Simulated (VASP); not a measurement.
# Si6Sn (Fmmm) in VASP: single point with PBE

Aim: the single point of Si6Sn with PBE.

All numbers are computed with VASP 6.6.1; they aren't measurements. Logs are shortened: lines on timing, memory, paths and dates and some standing lists are left out, and cuts for length are marked.

**1. The cell of the first run**

The structure is orthorhombic, space group Fmmm (No. 69). The conventional cell has a = 6.799 Å, b = 8.650 Å, c = 10.325 Å, α = 90.00°, β = 90.00°, γ = 90.00°. Si (site symmetry 2) has 4 Si at 2.36 to 2.80 Å and 2 Sn at 3.09 Å within 3.1 Å. Si (site symmetry m2m) has 5 Si at 2.34 to 2.42 Å and 1 Sn at 3.16 Å within 3.2 Å. Sn (site symmetry mmm) has 14 Si at 3.09 to 3.59 Å within 4.1 Å.

The cell was generated, and may not be a known phase.

**2. Single point, PBE**

INCAR reads:

```
PREC     = Accurate       # precision mode
ENCUT    = 500            # plane-wave cutoff, eV
EDIFF    = 1E-6           # SCF threshold, eV
ISMEAR   = 0              # smearing method
SIGMA    = 0.2            # smearing width, eV
LREAL    = F              # projectors in reciprocal space
LASPH    = T              # aspherical terms in the spheres
NELM     = 120            # most SCF steps
ALGO     = Normal         # electronic algorithm
ISIF     = 2              # what is computed and relaxed
LWAVE    = F              # write WAVECAR
LCHARG   = F              # write CHGCAR
GGA      = PE             # functional
NBANDS   = 28             # bands
GGA_COMPAT= F
```

KPOINTS reads:

```
Automatic mesh
0
Gamma
  4 4 4
```

POSCAR reads:

```
Si6Sn
1.0
    0.0000000000      4.3251964227      5.1625149151
    3.3994675812      0.0000000000      5.1625149151
    3.3994675812      4.3251964227      0.0000000000
Si Sn
6 1
Direct
    0.8645100729      0.8645100729      0.6354899271
    0.6354899271      0.6354899271      0.8645100729
    0.1354899271      0.1354899271      0.3645100729
    0.3645100729      0.3645100729      0.1354899271
    0.3648183648      0.6351816352      0.3648183648
    0.6351816352      0.3648183648      0.6351816352
    0.0000000000      0.0000000000      0.0000000000
```

Potentials or basis: VASP PAW PBE potentials, release 64 (Si, Sn_d).

Run with:

```console
$ cat potpaw_PBE.64/Si/POTCAR potpaw_PBE.64/Sn_d/POTCAR > POTCAR
$ mpirun -np 1 vasp_std > vasp.out
```

OUTCAR:

```text
PREC = Accurate
   ENCUT = 500
   EDIFF = 1E-6
   ISMEAR = 0
   LREAL = F
   LASPH = T
   NELM = 120
   ISIF = 2
   GGA = PE

 ion  position               nearest neighbor table
   1  0.865  0.865  0.635-   2 2.36   6 2.42   5 2.42   3 2.80   7 3.09   7 3.09
   2  0.635  0.635  0.865-   1 2.36   5 2.42   6 2.42   4 2.80   7 3.09   7 3.09
   3  0.135  0.135  0.365-   4 2.36   5 2.42   6 2.42   1 2.80   7 3.09   7 3.09
   4  0.365  0.365  0.135-   3 2.36   5 2.42   6 2.42   2 2.80   7 3.09   7 3.09
   5  0.365  0.635  0.365-   6 2.34   4 2.42   3 2.42   2 2.42   1 2.42   7 3.16
   6  0.635  0.365  0.635-   5 2.34   4 2.42   2 2.42   3 2.42   1 2.42   7 3.16
   7  0.000  0.000  0.000-   2 3.09   2 3.09   1 3.09   1 3.09   3 3.09   3 3.09   4 3.09   4 3.09
                             6 3.16   5 3.16

  LATTYP: Found a face centered orthorhombic cell.
 ALAT       =     6.7989351624
 B/A-ratio  =     1.2723158316
 C/A-ratio  =     1.5186245469

  Lattice vectors:

 A1 = (   0.0000000000,   4.3251964227,   5.1625149151)
 A2 = (   3.3994675812,   0.0000000000,   5.1625149151)
 A3 = (   3.3994675812,   4.3251964227,   0.0000000000)

Analysis of symmetry for initial positions (statically):
=====================================================================
 Subroutine PRICEL returns:
 Original cell was already a primitive cell.

 Routine SETGRP: Setting up the symmetry group for a
 face centered orthorhombic supercell.

 Subroutine GETGRP returns: Found  8 space group operations
 (whereof  8 operations were pure point group operations)
 out of a pool of  8 trial point group operations.

The static configuration has the point symmetry D_2h.

Analysis of symmetry for dynamics (positions and initial velocities):
=====================================================================
 Subroutine PRICEL returns:
 Original cell was already a primitive cell.

 Routine SETGRP: Setting up the symmetry group for a
 face centered orthorhombic supercell.

 Subroutine GETGRP returns: Found  8 space group operations
 (whereof  8 operations were pure point group operations)
 out of a pool of  8 trial point group operations.

The dynamic configuration has the point symmetry D_2h.

 Subroutine INISYM returns: Found  8 space group operations
 (whereof  8 operations are pure point group operations),
 and found     1 'primitive' translations

[... 100 lines left out ...]
   NSW    =      0    number of steps for IOM
   IBRION =     -1    ionic relax: 0-MD 1-quasi-New 2-CG
   NFREE  =      0    steps in history (QN), initial steepest desc. (CG)
   ISIF   =      2    stress and relaxation
   ISYM   =      2    0-nonsym 1-usesym 2-fastsym
   POTIM  = 0.5000    time-step for ionic-motion
   TEBEG  =    0.0;   TEEND  =   0.0 temperature during run
   PSTRESS=    0.0 pullay stress
   NELECT =      38.0000    total number of electrons
   NUPDOWN=      -1.0000    fix difference up-down
   EMIN   =  10.00;   EMAX   =-10.00  energy-range for DOS
   EFERMI =   0.00;   METHOD = LEGACY
   ISMEAR =     0;   SIGMA  =   0.20  broadening in eV -4-tet -1-fermi 0-gaus
   EFERMI_NEDOS =   21; number of points for ismear=-14 and -15
   IALGO  =     38    algorithm
   IMIX   =      4    mixing-type and parameters
     AMIX     =   0.40;   BMIX     =  1.00
     AMIX_MAG =   1.60;   BMIX_MAG =  1.00
  volume/ion in A,a.u.               =      21.69       146.35
  Fermi-wavevector in a.u.,A,eV,Ry     =   1.031731  1.949690 14.482991  1.064470
  Thomas-Fermi vector in A             =   2.165894
   LORBIT       =      0    0 simple, 1 ext, 2 COOP (PROOUT), +10 PAW based schemes
   GGA     = PE    functional components
   LHFCALC =     F    Hartree Fock is set to
   AEXX    =    0.0000 exact exchange contribution
   IVDW    =     0    specifies the selected vdW correction
   LEPSILON=     F    determine dielectric tensor
   LRPA    =     F    only Hartree local field effects (RPA)
 non-spin polarized calculation
 Gauss-broadening in eV      SIGMA  =   0.20
  energy-cutoff  :      500.00
  volume of cell :      151.81
 maximum number of plane-waves:      3892
 NGX is ok and might be reduce to    50

 number of electron      38.0000002 magnetization

 Free energy of the ion-electron system (eV)
  ---------------------------------------------------
  ext. energy  EPLUGINS =         0.00000000
  ---------------------------------------------------
  free energy    TOTEN  =       -32.92223822 eV

  energy without entropy =      -32.87236384  energy(sigma->0) =      -32.89730103

 E-fermi :   6.1073     XC(G=0):  -9.4535

 val. band max:        6.0898013121   @ k =   0.5000   0.0000   0.5000
 cond. band min:       6.2183781955   @ k =   0.2500   0.0000   0.0000
 fundamental gap:      0.1285768834
 Fermi energy:         6.1072852898

 k-point     1 :       0.0000    0.0000    0.0000
  band No.  band energies     occupation
      1     -15.3536      2.00000
      2     -15.3483      2.00000
      3     -15.3222      2.00000
      4     -15.3074      2.00000
      5     -15.3057      2.00000
      6      -6.4491      2.00000
[... 547 lines left out ...]
     27       9.4232      0.00000
     28      10.7075      0.00000

------------------------ aborting loop because EDIFF is reached ----------------------------------------

  FORCE on cell =-STRESS in cart. coord.  units (eV):
  Direction    XX          YY          ZZ          XY          YZ          ZX
  --------------------------------------------------------------------------------------
  -------------------------------------------------------------------------------------
  Total       -0.2180856      0.4602606      0.4100300      0.0000000      0.0000000      0.0000000
  in kB       -2.3015987      4.8574276      4.3273119      0.0000000      0.0000000      0.0000000
  external PRESSURE =       2.2943803 kB  Pullay stress =       0.0000000 kB

 VOLUME and BASIS-vectors are now :
 -----------------------------------------------------------------------------
  energy-cutoff  :      500.00
  volume of cell :      151.81
      direct lattice vectors                 reciprocal lattice vectors
     0.000000000  4.325196423  5.162514915    -0.147081856  0.115601686  0.096852020
     3.399467581  0.000000000  5.162514915     0.147081856 -0.115601686  0.096852020
     3.399467581  4.325196423  0.000000000     0.147081856  0.115601686 -0.096852020

 POSITION                                       TOTAL-FORCE (eV/Angst)
 -----------------------------------------------------------------------------------
      5.09920      6.48779      8.92609        -0.000000      0.000000     -0.020066
      5.09920      6.48779      6.56145        -0.000000      0.000000      0.020066
      1.69973      2.16260      1.39894         0.000000     -0.000000      0.020066
      1.69973      2.16260      3.76358         0.000000     -0.000000     -0.020066
      3.39947      3.15582      5.16251         0.000000     -0.018799      0.000000
      3.39947      5.49457      5.16251         0.000000      0.018799      0.000000
      0.00000      0.00000      0.00000         0.000000      0.000000      0.000000
 -----------------------------------------------------------------------------------
    total drift:                               -0.000000      0.000000     -0.000000

  FREE ENERGIE OF THE ION-ELECTRON SYSTEM (eV)
  ---------------------------------------------------
  free  energy   TOTEN  =       -32.9222382226 eV

  energy  without entropy=      -32.8723638404  energy(sigma->0) =      -32.89730103
```

stdout:

```text
POSCAR found type information on POSCAR SiSn
 POSCAR found :  2 types and       7 ions
 scaLAPACK will be used
 LDA part: xc-table for (Slater+PW92), standard interpolation
 POSCAR, INCAR and KPOINTS ok, starting setup
 FFT: planning ... GRIDC
 FFT: planning ... GRID_SOFT
 FFT: planning ... GRID
 WAVECAR not read
 entering main loop
```

Wall time 2.2 min (1 thread of Intel Xeon (Emerald Rapids), shared host); peak memory 0.32 GiB.

What came out:

| Quantity | Value |
| --- | --- |
| Free energy | -32.9222 eV |
| Pressure | 0.2 GPa |
| Largest force | 0.020 eV/Å |
| Band gap on the k mesh | zero (bands 19 and 20 overlap by 1.07 eV) |

Forces on the atoms (eV/Å):
```
Si   0.000  0.000 -0.020
Si   0.000  0.000  0.020
Si   0.000  0.000  0.020
Si   0.000  0.000 -0.020
Si   0.000 -0.019  0.000
Si   0.000  0.019  0.000
Sn   0.000  0.000  0.000
```

Caveat: spin-orbit coupling is left out, which moves the levels of the heavy elements.

The gap in the log of VASP goes by the Fermi energy; the results here count the filled bands.